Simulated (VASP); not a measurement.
# InSb (F-43m) in VASP: a series of runs, part 2 of 2

VASP 6.6.1.

## 3. Single point, HSE06

POSCAR

```
InSb
1.0
    0.0000000000      3.2795130145      3.2795130145
    3.2795130145      0.0000000000      3.2795130145
    3.2795130145      3.2795130145      0.0000000000
In Sb
1 1
Direct
    0.0000000000      0.0000000000      0.0000000000
    0.2500000000      0.2500000000      0.2500000000
```

INCAR.step1

```
SYSTEM = InSb
  ALGO = Normal
  EDIFF = 1E-5
  ENCUT = 400
  GGA = PE
  GGA_COMPAT = .FALSE.
  ISIF = 2
  ISMEAR = -1
  LASPH = .TRUE.
  LCHARG = .FALSE.
  LREAL = .FALSE.
  LWAVE = .TRUE.
  NBANDS = 16
  NELM = 120
  PREC = Accurate
  SIGMA = 0.02
```

INCAR.step2

```
SYSTEM = InSb
  ALGO = Normal
  EDIFF = 1E-6
  ENCUT = 400
  GGA = PE
  GGA_COMPAT = .FALSE.
  HFSCREEN = 0.2079
  ISIF = 2
  ISMEAR = -1
  ISTART = 1
  LASPH = .TRUE.
  LCHARG = .FALSE.
  LHFCALC = .TRUE.
  LREAL = .FALSE.
  LWAVE = .FALSE.
  NBANDS = 16
  NELM = 120
  PREC = Accurate
  PRECFOCK = Normal
  SIGMA = 0.02
```

KPOINTS

```
k-points
0
G
  4 4 4
  0 0 0
```

Potentials or basis: VASP PAW PBE potentials, release 64 (In_d, Sb).

Run with:

```console
$ cat potpaw_PBE.64/In_d/POTCAR potpaw_PBE.64/Sb/POTCAR > POTCAR
$ cp INCAR.step1 INCAR
$ mpirun -np 1 vasp_std > vasp.out
$ cp INCAR.step2 INCAR
$ mpirun -np 1 vasp_std > vasp.out
```

OUTCAR:

```text
SYSTEM = InSb
   EDIFF = 1E-6
   ENCUT = 400
   GGA = PE
   HFSCREEN = 0.2079
   ISIF = 2
   ISMEAR = -1
   ISTART = 1
   LASPH = .TRUE.
   LHFCALC = .TRUE.
   LREAL = .FALSE.
   NELM = 120
   PREC = Accurate
   PRECFOCK = Normal

 ion  position               nearest neighbor table
   1  0.000  0.000  0.000-   2 2.84   2 2.84   2 2.84   2 2.84
   2  0.250  0.250  0.250-   1 2.84   1 2.84   1 2.84   1 2.84

  LATTYP: Found a face centered cubic cell.
 ALAT       =     6.5590260290

  Lattice vectors:

 A1 = (   0.0000000000,   3.2795130145,   3.2795130145)
 A2 = (   3.2795130145,   0.0000000000,   3.2795130145)
 A3 = (   3.2795130145,   3.2795130145,   0.0000000000)

Analysis of symmetry for initial positions (statically):
=====================================================================
 Subroutine PRICEL returns:
 Original cell was already a primitive cell.

 Routine SETGRP: Setting up the symmetry group for a
 face centered cubic supercell.

 Subroutine GETGRP returns: Found 24 space group operations
 (whereof 24 operations were pure point group operations)
 out of a pool of 48 trial point group operations.

The static configuration has the point symmetry T_d .

Analysis of symmetry for dynamics (positions and initial velocities):
=====================================================================
 Subroutine PRICEL returns:
 Original cell was already a primitive cell.

 Routine SETGRP: Setting up the symmetry group for a
 face centered cubic supercell.

 Subroutine GETGRP returns: Found 24 space group operations
 (whereof 24 operations were pure point group operations)
 out of a pool of 48 trial point group operations.

The dynamic configuration has the point symmetry T_d .

 Subroutine INISYM returns: Found 24 space group operations
 (whereof 24 operations are pure point group operations),
 and found     1 'primitive' translations

----------------------------------------------------------------------------------------

                                     Primitive cell

  volume of cell :      70.5437

  direct lattice vectors                    reciprocal lattice vectors
     0.000000000  3.279513014  3.279513014    -0.152461661  0.152461661  0.152461661
     3.279513014  0.000000000  3.279513014     0.152461661 -0.152461661  0.152461661
     3.279513014  3.279513014  0.000000000     0.152461661  0.152461661 -0.152461661

  length of vectors
     4.637931783  4.637931783  4.637931783     0.264071342  0.264071342  0.264071342

  position of ions in fractional coordinates (direct lattice)
     0.000000000  0.000000000  0.000000000
     0.250000000  0.250000000  0.250000000

  ion indices of the primitive-cell ions
   primitive index   ion index
                 1           1
                 2           2

----------------------------------------------------------------------------------------

 KPOINTS: k-points

Automatic generation of k-mesh.
 Grid dimensions read from file:
 generate k-points for:    4    4    4

 Generating k-lattice:

  Cartesian coordinates                     Fractional coordinates (reciprocal lattice)
    -0.038115415  0.038115415  0.038115415     0.250000000  0.000000000  0.000000000
     0.038115415 -0.038115415  0.038115415     0.000000000  0.250000000  0.000000000
     0.038115415  0.038115415 -0.038115415     0.000000000  0.000000000  0.250000000

  Length of vectors
     0.066017836  0.066017836  0.066017836

  Shift w.r.t. Gamma in fractional coordinates (k-lattice)
     0.000000000  0.000000000  0.000000000

 Subroutine IBZKPT returns following result:
 ===========================================

 Found      8 irreducible k-points:

 Following reciprocal coordinates:
            Coordinates               Weight
  0.000000  0.000000  0.000000      1.000000
  0.250000  0.000000  0.000000      8.000000
  0.500000  0.000000  0.000000      4.000000
  0.250000  0.250000  0.000000      6.000000
  0.500000  0.250000  0.000000     24.000000
 -0.250000  0.250000  0.000000     12.000000
  0.500000  0.500000  0.000000      3.000000
 -0.250000  0.500000  0.250000      6.000000
   k-points           NKPTS =      8   k-points in BZ     NKDIM =     64   number of bands    NBANDS=     16
   number of dos      NEDOS =    301   number of ions     NIONS =      2
   total plane-waves  NPLWV =  27000
   dimension x,y,z NGX =    30 NGY =   30 NGZ =   30
   dimension x,y,z NGXF=    60 NGYF=   60 NGZF=   60
   ions per type =               1   1
   NGX,Y,Z   is equivalent  to a cutoff of  10.75, 10.75, 10.75 a.u.
   NGXF,Y,Z  is equivalent  to a cutoff of  21.51, 21.51, 21.51 a.u.
 SYSTEM =  InSb
   PREC   = accura    normal or accurate (medium, high low for compatibility)
   ISTART =      1    job   : 0-new  1-cont  2-samecut
   ICHARG =      0    charge: 1-file 2-atom 10-const
   ISPIN  =      1    spin polarized calculation?
   LNONCOLLINEAR =      F non collinear calculations
   LSORBIT =      F    spin-orbit coupling
   LASPH  =      T    aspherical Exc in radial PAW
   ENCUT  =  400.0 eV  29.40 Ry    5.42 a.u.   7.56  7.56  7.56*2*pi/ulx,y,z
   NELM   =    120;   NELMIN=  2; NELMDL=  0     # of ELM steps
   EDIFF  = 0.1E-05   stopping-criterion for ELM
   LREAL  =      F    real-space projection
   EDIFFG = 0.1E-04   stopping-criterion for IOM
   NSW    =      0    number of steps for IOM
   IBRION =     -1    ionic relax: 0-MD 1-quasi-New 2-CG
   NFREE  =      0    steps in history (QN), initial steepest desc. (CG)
   ISIF   =      2    stress and relaxation
   ISYM   =      3    0-nonsym 1-usesym 2-fastsym
   POTIM  = 0.5000    time-step for ionic-motion
   TEBEG  =    0.0;   TEEND  =   0.0 temperature during run
   PSTRESS=    0.0 pullay stress
   NELECT =      18.0000    total number of electrons
   NUPDOWN=      -1.0000    fix difference up-down
   EMIN   =  10.00;   EMAX   =-10.00  energy-range for DOS
   EFERMI =   0.00;   METHOD = LEGACY
   ISMEAR =    -1;   SIGMA  =   0.02  broadening in eV -4-tet -1-fermi 0-gaus
   EFERMI_NEDOS =   21; number of points for ismear=-14 and -15
   IALGO  =     38    algorithm
   IMIX   =      1    mixing-type and parameters
     AMIX     =   0.40;   BMIX     =  1.00
     AMIX_MAG =   1.60;   BMIX_MAG =  1.00
  volume/ion in A,a.u.               =      35.27       238.03
  Fermi-wavevector in a.u.,A,eV,Ry     =   1.038356  1.962208 14.669575  1.078183
  Thomas-Fermi vector in A             =   2.172837
   LORBIT       =      0    0 simple, 1 ext, 2 COOP (PROOUT), +10 PAW based schemes
   GGA     = PE    functional components
   LHFCALC =     T    Hartree Fock is set to
   PRECFOCK=normal    Normal, Fast or Accurate (Low or Medium for compatibility)
   ENCUT4O =  -1.0   cutoff for four orbital integrals eV
   NKREDX  =     1    reduce k-point grid by
   NKREDY  =     1    reduce k-point grid by
   NKREDZ  =     1    reduce k-point grid by
   AEXX    =    0.2500 exact exchange contribution
   HFSCREEN=    0.2079 screening length (either q_TF or 0.3 A-1)
   HFSCREENC=   0.2079 screening length for correlation (either q_TF or 0.3 A-1)
   ENCUTFOCK=  -1.0 apply spherical cutoff to Coloumb kernel
   IVDW    =     0    specifies the selected vdW correction
   LEPSILON=     F    determine dielectric tensor
   LRPA    =     F    only Hartree local field effects (RPA)
 non-spin polarized calculation
  energy-cutoff  :      400.00
  volume of cell :       70.54
 maximum number of plane-waves:      1299
  NGX = 24; NGY = 24; NGZ = 24

 number of electron      18.0000000 magnetization

 Free energy of the ion-electron system (eV)
  ---------------------------------------------------
  ext. energy  EPLUGINS =         0.00000000
  ---------------------------------------------------
  free energy    TOTEN  =        -8.33883844 eV

  energy without entropy =       -8.33883184  energy(sigma->0) =       -8.33883514

 E-fermi :   4.5120     XC(G=0):  -7.1236

 val. band max:        4.3412793370   @ k =   0.0000   0.0000   0.0000
 cond. band min:       4.6608259318   @ k =   0.0000   0.0000   0.0000
 fundamental gap:      0.3195465948
 Fermi energy:         4.5120412777

 k-point     1 :       0.0000    0.0000    0.0000
  band No.  band energies     occupation
      1     -11.9911      2.00000
      2     -11.9911      2.00000
      3     -11.9911      2.00000
      4     -11.9108      2.00000
      5     -11.9108      2.00000
      6      -7.1233      2.00000
[... 129 lines left out ...]
      3     -11.9543      2.00000
      4     -11.9185      2.00000
      5     -11.9086      2.00000
      6      -5.0252      2.00000
[... 8 lines left out ...]
     15      14.9634      0.00000
     16      15.6919      0.00000

------------------------ aborting loop because EDIFF is reached ----------------------------------------

  FORCE on cell =-STRESS in cart. coord.  units (eV):
  Direction    XX          YY          ZZ          XY          YZ          ZX
  --------------------------------------------------------------------------------------
  -------------------------------------------------------------------------------------
  Total       -0.2726682     -0.2726682     -0.2726682     -0.0000000      0.0000000     -0.0000000
  in kB       -6.1927985     -6.1927985     -6.1927985     -0.0000000      0.0000000     -0.0000000
  external PRESSURE =      -6.1927985 kB  Pullay stress =       0.0000000 kB

 VOLUME and BASIS-vectors are now :
 -----------------------------------------------------------------------------
  energy-cutoff  :      400.00
  volume of cell :       70.54
      direct lattice vectors                 reciprocal lattice vectors
     0.000000000  3.279513014  3.279513014    -0.152461661  0.152461661  0.152461661
     3.279513014  0.000000000  3.279513014     0.152461661 -0.152461661  0.152461661
     3.279513014  3.279513014  0.000000000     0.152461661  0.152461661 -0.152461661

 POSITION                                       TOTAL-FORCE (eV/Angst)
 -----------------------------------------------------------------------------------
      0.00000      0.00000      0.00000        -0.000000     -0.000000     -0.000000
      1.63976      1.63976      1.63976         0.000000      0.000000      0.000000
 -----------------------------------------------------------------------------------
    total drift:                               -0.000020      0.000025      0.000021

  FREE ENERGIE OF THE ION-ELECTRON SYSTEM (eV)
  ---------------------------------------------------
  free  energy   TOTEN  =        -8.3388384394 eV

  energy  without entropy=       -8.3388318394  energy(sigma->0) =       -8.33883514
```

It took 8.3 min on 1 thread of Intel Xeon 8481C, shared host; peak memory 0.29 GiB.

Results:

```
Free energy            : -8.3388 eV
Pressure               : -0.6 GPa
Band gap on the k mesh : 0.32 eV
```

Levels at points of the mesh, in eV from the valence-band top:
```tsv
k point	band 5	band 6	band 7	band 8	band 9	band 10	band 11	band 12	band 13	band 14
(0.00, 0.00, 0.00)	-16.25	-11.46	0.00	0.00	0.00	0.32	3.64	3.64	3.64	6.54
(0.50, 0.00, 0.00)	-16.25	-10.04	-5.89	-1.02	-1.02	1.11	4.51	4.51	6.90	9.09
(0.50, 0.50, 0.00)	-16.24	-9.40	-6.22	-2.32	-2.32	1.95	1.97	9.05	9.05	9.63
```

Caveat: the PAW data sets were made with another functional, which shifts forces and pressure a little; spin-orbit coupling is left out, which moves the levels of the heavy elements.

The gap in the log of VASP goes by the Fermi energy; the results here count the filled bands.